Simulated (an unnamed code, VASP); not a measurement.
## Two plane-wave programs on NbSiO4

```
Nb Si O
1.0
     3.17385    0.00000    0.00000
     0.00000    3.17385    0.00000
     0.00000    0.00000    6.29981
Nb Si O
1 1 4
Direct
  0.50000 0.50000 0.50000
  0.00000 0.00000 0.00000
  0.50000 0.00000 0.00000
  0.00000 0.50000 0.00000
  0.00000 0.00000 0.32078
  0.00000 0.00000 0.67922
```

Change from the starting cell: species swapped into the AlTlF4 type (P4/mmm, No. 123).

Alike in both runs: functional PBE; k mesh 12 × 12 × 6; occupations gaussian, width 0.1 eV; collinear spin.

The unnamed code relaxed the structure, and its values are those at the end. VASP's run is a single point on that final structure, the one shown.

|  | VASP | unnamed code |
| --- | --- | --- |
| version | VASP 6.6.1 | unnamed code |
| potentials or method | VASP PAW PBE potentials, release 64 (Nb_sv, Si, O) | scalar-relativistic, plane waves, PAW |
| plane-wave cutoff (eV) | 520 | 420 |
| valence electrons in the cell | 41 | 41 |

|  | VASP | unnamed code | unnamed code less VASP |
| --- | --- | --- | --- |
| gap on the k mesh at the Fermi level (eV) | none | none | - |
| pressure (GPa) | 0.0 | 0.0 | -0.06 |
| net moment per atom (μB) | 0.18 | 0.18 | 0.000 |
| size of the moment on the site where the two differ most (μB) | 0.80 | 0.69 | -0.110 |

Site moments also hang on the region over which each program counts them. A gap of «none» marks a metal or a gap that the smearing closes.

How long it took:

|  | unnamed code | VASP |
| --- | --- | --- |
| wall time | 5.9 min | not given |
| run on | 1 thread | 1 core |
| processor | Intel Xeon at 2.5 GHz (Skylake/Cascade Lake) | Intel Xeon 8259CL |
| launch command | `dft run input.yaml --threads 1 --pin off --max-ram 2560MiB --backend cpu --events-out ev --progress --plain --runs-dir out` | `mpirun -np 1 vasp_std > vasp.out` |

Each run was timed once on a host shared with other jobs, which can slow it. The unnamed code's time covers its whole relaxation, of 6 steps. The unnamed code was a development build.
